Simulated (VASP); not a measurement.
# Sc: single point with r2SCAN

Crystal: Sc.

```xyz
1
Lattice="-1.8461 1.8461 1.8461 1.8461 -1.8461 1.8461 1.8461 1.8461 -1.8461" Properties=species:S:1:pos:R:3 pbc="T T T"
Sc    0.0000    0.0000    0.0000
```

This isn't the form of Sc at room conditions, which is hcp.

| Property | Result |
| --- | --- |
| Program | VASP 6.6.1 |
| Task | single point |
| Functional | r2SCAN |
| Potentials or basis | VASP PAW PBE potentials, release 64 (Sc_sv) |
| Cutoff | 520 eV |
| k mesh | 20 × 20 × 20 |
| Occupations | fermi-dirac, width 0.05 eV |
| Spin | collinear spin |
| Starting moments | [0.299] μB |
| Dipole correction | no |
| Further INCAR settings | ALGO = Normal; EDIFF = 1e-06; NBANDS = 16 |

- Pressure: 0.0 GPa
- Net moment: -0.01 μB per cell
- Valence electrons inside the program's atomic spheres: Sc 9.30

Levels at points of the mesh, in eV from the Fermi level:
Spin up:
```csv
k point,band 2,band 3,band 4,band 5,band 6,band 7,band 8,band 9
"(0.00, 0.00, 0.00)",-29.22,-29.22,-29.22,-5.55,1.69,1.69,1.69,3.00
"(0.50, 0.00, 0.00)",-29.60,-29.34,-29.23,-1.80,0.26,0.46,3.01,3.31
"(0.50, 0.50, 0.50)",-29.48,-29.48,-29.48,-1.28,-1.28,4.07,4.07,4.07
```
Spin down:
| k point | band 3 | band 4 | band 5 | band 6 | band 7 | band 8 |
| --- | --- | --- | --- | --- | --- | --- |
| (0.00, 0.00, 0.00) | -29.23 | -29.23 | -5.56 | 1.68 | 1.68 | 1.68 |
| (0.50, 0.00, 0.00) | -29.35 | -29.23 | -1.81 | 0.25 | 0.46 | 3.00 |
| (0.50, 0.50, 0.50) | -29.49 | -29.49 | -1.28 | -1.28 | 4.06 | 4.06 |

Wall time 7.6 min on 1 thread of AMD EPYC 9R45 96-Core Processor (Zen 5), on a shared host, peak memory 0.24 GiB.

Caveat: the PAW data sets were made with another functional, which shifts forces and pressure a little.
